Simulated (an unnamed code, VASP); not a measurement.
# One calculation of Cu, two programs

```
Cu
1.0
     1.34831   -3.95947    0.00000
     1.34831    3.95947    0.00000
     0.00000    0.00000    2.46756
Cu
2
Cartesian
  1.3483 2.8995 0.6169
  1.3483 -2.8995 1.8507
```

Change from the starting cell: normal strain along x +0.1100, normal strain along y +0.0000.

Alike in both runs: task single point; functional PBEsol; k mesh 20 × 20 × 18; occupations gaussian, width 0.15 eV; no spin polarisation.

|  | VASP | unnamed code |
| --- | --- | --- |
| version | VASP 6.6.1 | unnamed code |
| potentials or method | VASP PAW PBE potentials, release 64 (Cu) | scalar-relativistic, plane waves, PAW |
| plane-wave cutoff (eV) | 520 | 520 |
| valence electrons in the cell | 22 | 38 |

```tsv
	VASP	unnamed code	unnamed code less VASP
gap on the k mesh at the Fermi level (eV)	none	none	-
pressure (GPa)	-8.7	-9.7	-0.97
traceless stress, the component that is largest in VASP (GPa)	-9.37	-9.20	+0.161
rms of the force components (eV/Å)	0.220	0.222	+0.0011
```

VASP's potentials were made for PBE, not for PBEsol, and the unnamed code warns of the same on its side. Atom by atom the forces differ by 0.001 eV/Å (rms over components). A gap of «none» marks a metal or a gap that the smearing closes. VASP's potentials hold 22 valence electrons a cell and the unnamed code's 38, so a difference there can come from the potentials and not from the codes.

Cost of the runs:

- unnamed code: 41 s of wall time on 2 threads of an Arm Neoverse N1, started by `dft run input.yaml --threads 2 --pin off --max-ram 4096MiB --backend cpu --events-out ev --progress --plain --runs-dir out`.

Each time is that of a single run on a host shared with other jobs, which can slow it. A time includes anything else that the run computed. The unnamed code was a development build.
